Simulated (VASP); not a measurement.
# Si15SnC16 in VASP: single point with PBEsol

Aim: the single point of Si15SnC16 with PBEsol.

Everything below comes from runs of VASP 6.6.1. Logs are shortened: lines on timing, memory, paths and dates and some standing lists are left out, and cuts for length are marked.

## 1. The cell of the first run

The cell holds a repeated cell, 64 atoms: a = 8.714 Å, b = 8.714 Å, c = 8.714 Å, α = 90.00°, β = 90.00°, γ = 90.00°.

## 2. Single point, PBEsol

File INCAR:

```
SYSTEM = Si15SnC16
  PREC = Accurate
  ENCUT = 520
  EDIFF = 1E-6
  ISMEAR = -1
  SIGMA = 0.05
  LREAL = Auto
  LASPH = .TRUE.
  NELM = 120
  ALGO = Normal
  ISIF = 2
  LWAVE = .FALSE.
  LCHARG = .FALSE.
  GGA = PS
  ISYM = 0
  NBANDS = 176
  GGA_COMPAT = .FALSE.
```

File KPOINTS:

```
Automatic mesh
0
Gamma
  1 1 1
  0.25 0.25 0.25
```

File POSCAR:

```
Si15SnC16
1.0
    8.7137060000      0.0000000000      0.0000000000
    0.0000000000      8.7137060000      0.0000000000
    0.0000000000      0.0000000000      8.7137060000
Si Sn C
30 2 32
Direct
    0.9995570000      0.9999570000      0.9996620000
    0.9994940000      0.0000480000      0.4997460000
    0.9994870000      0.5000530000      0.9997560000
    0.4995610000      0.9999510000      0.9996850000
    0.4994830000      0.0000210000      0.4997440000
    0.4994960000      0.5000080000      0.9997850000
    0.2493690000      0.2491040000      0.9995970000
    0.2494780000      0.2430100000      0.4992690000
    0.2494910000      0.7506790000      0.9997600000
    0.2496760000      0.7570420000      0.4995530000
    0.7493630000      0.2490730000      0.9995490000
    0.7494300000      0.2430200000      0.4992380000
    0.7494190000      0.7507050000      0.9997480000
    0.7496440000      0.7570030000      0.4995360000
    0.2494010000      0.9998650000      0.2488140000
    0.2494520000      0.0000200000      0.7504020000
    0.2494870000      0.4995520000      0.2427520000
    0.2496690000      0.4998350000      0.7567530000
    0.7493440000      0.9998540000      0.2488040000
    0.7494250000      0.0000280000      0.7503810000
    0.7494350000      0.4995510000      0.2427530000
    0.7496210000      0.4998150000      0.7567350000
    0.0005090000      0.2461810000      0.2458790000
    0.9979400000      0.2462330000      0.7533130000
    0.9979440000      0.7536180000      0.2459610000
    0.0009420000      0.7538430000      0.7535380000
    0.5005420000      0.2461530000      0.2458860000
    0.4979390000      0.2462010000      0.7533110000
    0.4979520000      0.7535910000      0.2459730000
    0.5009890000      0.7538650000      0.7535890000
    0.0000890000      0.5004890000      0.5002140000
    0.5001570000      0.5005140000      0.5002430000
    0.1250240000      0.1230890000      0.1227970000
    0.1227700000      0.1234810000      0.6253490000
    0.1227950000      0.6256520000      0.1231910000
    0.1388100000      0.6387610000      0.6384590000
    0.6250160000      0.1230870000      0.1227890000
    0.6227390000      0.1234720000      0.6253420000
    0.6227690000      0.6256310000      0.1231970000
    0.6388170000      0.6388170000      0.6385210000
    0.3765670000      0.3746130000      0.1229960000
    0.3612730000      0.3621590000      0.6371040000
    0.3743690000      0.8771880000      0.1228530000
    0.3766980000      0.8770400000      0.6254230000
    0.8765390000      0.3746290000      0.1229770000
    0.8612200000      0.3621130000      0.6371410000
    0.8743430000      0.8771790000      0.1228360000
    0.8766650000      0.8770340000      0.6253830000
    0.3765580000      0.1232470000      0.3743390000
    0.3743560000      0.1231360000      0.8768920000
    0.3612780000      0.6374360000      0.3618510000
    0.3767070000      0.6256760000      0.8767620000
    0.8765150000      0.1232520000      0.3743380000
    0.8743390000      0.1231190000      0.8768880000
    0.8612360000      0.6374260000      0.3618400000
    0.8766650000      0.6256910000      0.8767360000
    0.1372200000      0.3620560000      0.3617840000
    0.1227200000      0.3747120000      0.8766340000
    0.1227200000      0.8769240000      0.3744360000
    0.1251330000      0.8772870000      0.8770030000
    0.6372200000      0.3620830000      0.3618040000
    0.6226990000      0.3746960000      0.8766290000
    0.6227010000      0.8769160000      0.3744120000
    0.6251390000      0.8773160000      0.8770220000
```

Potentials or basis: VASP PAW PBE potentials, release 64 (Si, Sn_d, C).

Launch:

```bash
> cat potpaw_PBE.64/Si/POTCAR potpaw_PBE.64/Sn_d/POTCAR potpaw_PBE.64/C/POTCAR > POTCAR
> mpirun -np 1 vasp_std > vasp.out
```

OUTCAR:

```text
SYSTEM = Si15SnC16
   PREC = Accurate
   ENCUT = 520
   EDIFF = 1E-6
   ISMEAR = -1
   LREAL = Auto
   LASPH = .TRUE.
   NELM = 120
   ISIF = 2
   GGA = PS
   ISYM = 0

 ion  position               nearest neighbor table
   1  1.000  1.000  1.000-  60 1.87  54 1.87  47 1.87  33 1.87  26 3.03  23 3.03  24 3.04  25 3.04
                             7 3.07  15 3.07  16 3.08   9 3.08  11 3.08  19 3.08  13 3.08  20 3.08
   2  0.999  0.000  0.500-  48 1.87  53 1.87  59 1.87  34 1.87  14 3.04   8 3.04  12 3.04  10 3.04
                            24 3.08  26 3.08  23 3.08  25 3.08  16 3.08  20 3.09  15 3.09  19 3.09
   3  0.999  0.500  1.000-  56 1.87  45 1.87  58 1.87  35 1.87  22 3.04  17 3.04  21 3.04  18 3.04
                            25 3.08  23 3.08  26 3.08  24 3.08   9 3.08  13 3.09   7 3.09  11 3.09
   4  0.500  1.000  1.000-  64 1.87  43 1.87  50 1.87  37 1.87  30 3.03  27 3.03  28 3.04  29 3.04
                            19 3.07  11 3.07  13 3.08  20 3.08  15 3.08   9 3.08   7 3.08  16 3.08
   5  0.499  0.000  0.500-  44 1.87  49 1.87  63 1.87  38 1.87  10 3.04  12 3.04   8 3.04  14 3.04
                            28 3.08  27 3.08  30 3.08  29 3.08  20 3.08  16 3.09  19 3.09  15 3.09
   6  0.499  0.500  1.000-  52 1.87  41 1.87  62 1.87  39 1.87  18 3.04  21 3.04  17 3.04  22 3.04
                            29 3.08  27 3.08  30 3.08  28 3.08  13 3.08   9 3.08  11 3.09   7 3.09
   7  0.249  0.249  1.000-  33 1.88  50 1.88  58 1.89  41 1.89  18 3.04  17 3.04  28 3.05  23 3.05
                            27 3.07  24 3.07  16 3.07  15 3.07   1 3.07   4 3.08   3 3.09   6 3.09
   8  0.249  0.243  0.499-  57 1.86  42 1.86  49 1.87  34 1.87   2 3.04   5 3.04  15 3.04  16 3.04
                            23 3.10  28 3.10  27 3.11  24 3.12  31 3.12  32 3.13
   9  0.249  0.751  1.000-  60 1.88  43 1.88  35 1.89  52 1.89  18 3.04  17 3.04  29 3.05  26 3.05
[... 77 lines left out ...]
  63  0.623  0.877  0.374-   5 1.87  14 1.87  19 1.89  29 1.89
  64  0.625  0.877  0.877-   4 1.87  30 1.87  13 1.88  20 1.88

IMPORTANT INFORMATION: All symmetrisations will be switched off!
NOSYMM: (Re-)initialisation of all symmetry stuff for point group C_1.

----------------------------------------------------------------------------------------

                                     Primitive cell

  volume of cell :     661.6201

  direct lattice vectors                    reciprocal lattice vectors
     8.713706000  0.000000000  0.000000000     0.114761733  0.000000000  0.000000000
     0.000000000  8.713706000  0.000000000     0.000000000  0.114761733  0.000000000
     0.000000000  0.000000000  8.713706000     0.000000000  0.000000000  0.114761733

  length of vectors
     8.713706000  8.713706000  8.713706000     0.114761733  0.114761733  0.114761733

  position of ions in fractional coordinates (direct lattice)
     0.999557000  0.999957000  0.999662000
     0.999494000  0.000048000  0.499746000
     0.999487000  0.500053000  0.999756000
     0.499561000  0.999951000  0.999685000
     0.499483000  0.000021000  0.499744000
     0.499496000  0.500008000  0.999785000
[... 56 lines left out ...]
     0.622701000  0.876916000  0.374412000
     0.625139000  0.877316000  0.877022000

  ion indices of the primitive-cell ions
   primitive index   ion index
                 1           1
                 2           2
                 3           3
                 4           4
                 5           5
                 6           6
[... 56 lines left out ...]
                63          63
                64          64

----------------------------------------------------------------------------------------

 KPOINTS: Automatic mesh

Automatic generation of k-mesh.
 Grid dimensions read from file:
 generate k-points for:    1    1    1

 Generating k-lattice:

  Cartesian coordinates                     Fractional coordinates (reciprocal lattice)
     0.114761733  0.000000000  0.000000000     1.000000000  0.000000000  0.000000000
     0.000000000  0.114761733  0.000000000     0.000000000  1.000000000  0.000000000
     0.000000000  0.000000000  0.114761733     0.000000000  0.000000000  1.000000000

  Length of vectors
     0.114761733  0.114761733  0.114761733

  Shift w.r.t. Gamma in fractional coordinates (k-lattice)
     0.250000000  0.250000000  0.250000000

 Subroutine IBZKPT returns following result:
 ===========================================

 Found      4 irreducible k-points:

 Following reciprocal coordinates:
            Coordinates               Weight
  0.250000  0.250000  0.250000      2.000000
 -0.250000  0.250000  0.250000      2.000000
 -0.250000 -0.250000  0.250000      2.000000
  0.250000 -0.250000  0.250000      2.000000
   k-points           NKPTS =      4   k-points in BZ     NKDIM =      4   number of bands    NBANDS=    176
   number of dos      NEDOS =    301   number of ions     NIONS =     64
   total plane-waves  NPLWV = 343000
   dimension x,y,z NGX =    70 NGY =   70 NGZ =   70
   dimension x,y,z NGXF=   140 NGYF=  140 NGZF=  140
   ions per type =              30   2  32
   NGX,Y,Z   is equivalent  to a cutoff of  13.36, 13.36, 13.36 a.u.
   NGXF,Y,Z  is equivalent  to a cutoff of  26.71, 26.71, 26.71 a.u.
 SYSTEM =  Si15SnC16
   PREC   = accura    normal or accurate (medium, high low for compatibility)
   ISTART =      0    job   : 0-new  1-cont  2-samecut
   ICHARG =      2    charge: 1-file 2-atom 10-const
   ISPIN  =      1    spin polarized calculation?
   LNONCOLLINEAR =      F non collinear calculations
   LSORBIT =      F    spin-orbit coupling
   LASPH  =      T    aspherical Exc in radial PAW
   ENCUT  =  520.0 eV  38.22 Ry    6.18 a.u.  16.20 16.20 16.20*2*pi/ulx,y,z
   NELM   =    120;   NELMIN=  2; NELMDL= -5     # of ELM steps
   EDIFF  = 0.1E-05   stopping-criterion for ELM
   LREAL  =      T    real-space projection
   EDIFFG = 0.1E-04   stopping-criterion for IOM
   NSW    =      0    number of steps for IOM
   IBRION =     -1    ionic relax: 0-MD 1-quasi-New 2-CG
   NFREE  =      0    steps in history (QN), initial steepest desc. (CG)
   ISIF   =      2    stress and relaxation
   ISYM   =      0    0-nonsym 1-usesym 2-fastsym
   POTIM  = 0.5000    time-step for ionic-motion
   TEBEG  =    0.0;   TEEND  =   0.0 temperature during run
   PSTRESS=    0.0 pullay stress
   NELECT =     276.0000    total number of electrons
   NUPDOWN=      -1.0000    fix difference up-down
   EMIN   =  10.00;   EMAX   =-10.00  energy-range for DOS
   EFERMI =   0.00;   METHOD = LEGACY
   ISMEAR =    -1;   SIGMA  =   0.05  broadening in eV -4-tet -1-fermi 0-gaus
   EFERMI_NEDOS =   21; number of points for ismear=-14 and -15
   IALGO  =     38    algorithm
   IMIX   =      4    mixing-type and parameters
     AMIX     =   0.40;   BMIX     =  1.00
     AMIX_MAG =   1.60;   BMIX_MAG =  1.00
  volume/ion in A,a.u.               =      10.34        69.76
  Fermi-wavevector in a.u.,A,eV,Ry     =   1.223230  2.311570 20.358299  1.496293
  Thomas-Fermi vector in A             =   2.358349
   LORBIT       =      0    0 simple, 1 ext, 2 COOP (PROOUT), +10 PAW based schemes
   GGA     = PS    functional components
   LHFCALC =     F    Hartree Fock is set to
   AEXX    =    0.0000 exact exchange contribution
   IVDW    =     0    specifies the selected vdW correction
   LEPSILON=     F    determine dielectric tensor
   LRPA    =     F    only Hartree local field effects (RPA)
 non-spin polarized calculation
  energy-cutoff  :      520.00
  volume of cell :      661.62
 maximum number of plane-waves:     17779
 NGX is ok and might be reduce to    70

 number of electron     275.9999990 magnetization

 Free energy of the ion-electron system (eV)
  ---------------------------------------------------
  ext. energy  EPLUGINS =         0.00000000
  ---------------------------------------------------
  free energy    TOTEN  =      -500.34887399 eV

  energy without entropy =     -500.34887399  energy(sigma->0) =     -500.34887399

 E-fermi :   9.4232     XC(G=0): -11.6266

 val. band max:        8.2831722609   @ k =  -0.2500  -0.2500   0.2500
 cond. band min:      10.5914780329   @ k =  -0.2500   0.2500   0.2500
 fundamental gap:      2.3083057720
 Fermi energy:         9.4231789288

 k-point     1 :       0.2500    0.2500    0.2500
  band No.  band energies     occupation
      1     -12.1360      2.00000
      2     -12.1336      2.00000
      3     -12.1280      2.00000
      4     -12.1257      2.00000
      5     -12.1254      2.00000
      6     -12.1212      2.00000
[... 142 lines left out ...]
    149      12.6751      0.00000
    150      12.6842      0.00000

 k-point     2 :      -0.2500    0.2500    0.2500
  band No.  band energies     occupation
      1     -12.1360      2.00000
      2     -12.1336      2.00000
      3     -12.1281      2.00000
      4     -12.1257      2.00000
      5     -12.1254      2.00000
      6     -12.1212      2.00000
[... 142 lines left out ...]
    149      12.6793      0.00000
    150      12.6812      0.00000

 k-point     3 :      -0.2500   -0.2500    0.2500
  band No.  band energies     occupation
      1     -12.1360      2.00000
      2     -12.1336      2.00000
      3     -12.1281      2.00000
      4     -12.1257      2.00000
      5     -12.1255      2.00000
      6     -12.1212      2.00000
[... 142 lines left out ...]
    149      12.6756      0.00000
    150      12.6846      0.00000

 k-point     4 :       0.2500   -0.2500    0.2500
  band No.  band energies     occupation
      1     -12.1360      2.00000
      2     -12.1336      2.00000
      3     -12.1281      2.00000
      4     -12.1257      2.00000
      5     -12.1255      2.00000
      6     -12.1212      2.00000
[... 142 lines left out ...]
    149      12.6757      0.00000
    150      12.6847      0.00000
 [bands above 150 left out]

------------------------ aborting loop because EDIFF is reached ----------------------------------------

  FORCE on cell =-STRESS in cart. coord.  units (eV):
  Direction    XX          YY          ZZ          XY          YZ          ZX
  --------------------------------------------------------------------------------------
  -------------------------------------------------------------------------------------
  Total       27.6656102     27.2843476     27.2862839     -0.3950751     -0.3744733     -0.3980038
  in kB       66.9949593     66.0716948     66.0763839     -0.9567127     -0.9068235     -0.9638049
  external PRESSURE =      66.3810127 kB  Pullay stress =       0.0000000 kB

 VOLUME and BASIS-vectors are now :
 -----------------------------------------------------------------------------
  energy-cutoff  :      520.00
  volume of cell :      661.62
      direct lattice vectors                 reciprocal lattice vectors
     8.713706000  0.000000000  0.000000000     0.114761733  0.000000000  0.000000000
     0.000000000  8.713706000  0.000000000     0.000000000  0.114761733  0.000000000
     0.000000000  0.000000000  8.713706000     0.000000000  0.000000000  0.114761733

 POSITION                                       TOTAL-FORCE (eV/Angst)
 -----------------------------------------------------------------------------------
      8.70985      8.71333      8.71076         0.023381      0.036517      0.039426
      8.70930      0.00042      4.35464         0.041114      0.033809      0.030572
      8.70924      4.35731      8.71158         0.044302      0.028896      0.034808
      4.35303      8.71328      8.71096         0.019628      0.041156      0.036124
      4.35235      0.00018      4.35462         0.045077      0.035385      0.031423
      4.35246      4.35692      8.71183         0.044521      0.031600      0.030314
[... 56 lines left out ...]
      5.42603      7.64119      3.26252        -0.043378     -0.050305     -0.046609
      5.44728      7.64467      7.64211        -0.029681     -0.033477     -0.034705
 -----------------------------------------------------------------------------------
    total drift:                               -0.039065      0.040703     -0.007110

  FREE ENERGIE OF THE ION-ELECTRON SYSTEM (eV)
  ---------------------------------------------------
  free  energy   TOTEN  =      -500.3488739947 eV

  energy  without entropy=     -500.3488739938  energy(sigma->0) =     -500.34887399
```

Run time: 14 min. Hardware: 1 thread of Oxide Virtual Turin-like, shared host; peak memory 0.82 GiB.

What came out:

```yaml
Free_energy: -500.3489 eV
Pressure: 6.6 GPa
Largest_force: 0.180 eV/Å
Band_gap_on_the_k_mesh: 2.31 eV
```

Forces on the atoms (eV/Å):
```
Si   0.023  0.037  0.039
Si   0.041  0.034  0.031
Si   0.044  0.029  0.035
Si   0.020  0.041  0.036
Si   0.045  0.035  0.031
Si   0.045  0.032  0.030
Si   0.044  0.037  0.035
Si  -0.013  0.033  0.044
Si   0.031  0.043  0.030
Si   0.055  0.014  0.033
Si   0.045  0.043  0.043
Si  -0.007  0.027  0.052
Si   0.044  0.035  0.033
Si   0.058  0.024  0.033
Si   0.037  0.038  0.038
Si   0.036  0.035  0.042
Si  -0.015  0.044  0.029
Si   0.055  0.032  0.013
Si   0.048  0.038  0.039
Si   0.042  0.033  0.040
Si  -0.006  0.043  0.025
Si   0.062  0.035  0.021
Si   0.038  0.013  0.019
Si   0.048  0.049  0.012
Si   0.050  0.008  0.046
Si   0.024  0.042  0.046
Si   0.036  0.019  0.020
Si   0.046  0.056  0.009
Si   0.048  0.012  0.043
Si   0.014  0.041  0.044
Sn   0.005  0.018  0.013
Sn   0.000  0.023  0.012
C   -0.036 -0.022 -0.020
C   -0.021 -0.031 -0.030
C   -0.026 -0.034 -0.025
C   -0.108 -0.096 -0.095
C   -0.034 -0.021 -0.020
C   -0.018 -0.031 -0.032
C   -0.026 -0.031 -0.028
C   -0.108 -0.103 -0.101
C   -0.051 -0.063 -0.036
C   -0.014  0.002  0.068
C   -0.055 -0.037 -0.039
C   -0.029 -0.048 -0.038
C   -0.051 -0.063 -0.038
C   -0.011  0.008  0.059
C   -0.056 -0.034 -0.038
C   -0.027 -0.046 -0.036
C   -0.048 -0.034 -0.062
C   -0.059 -0.038 -0.036
C   -0.013  0.057  0.008
C   -0.028 -0.036 -0.047
C   -0.045 -0.034 -0.064
C   -0.055 -0.036 -0.041
C   -0.010  0.060  0.004
C   -0.030 -0.037 -0.045
C    0.074 -0.010 -0.012
C   -0.044 -0.051 -0.045
C   -0.043 -0.047 -0.051
C   -0.027 -0.035 -0.034
C    0.070 -0.015 -0.018
C   -0.042 -0.052 -0.046
C   -0.043 -0.050 -0.047
C   -0.030 -0.033 -0.035
```

Caveat: the PAW data sets were made with another functional, which shifts forces and pressure a little; spin-orbit coupling is left out, which moves the levels of the heavy elements.
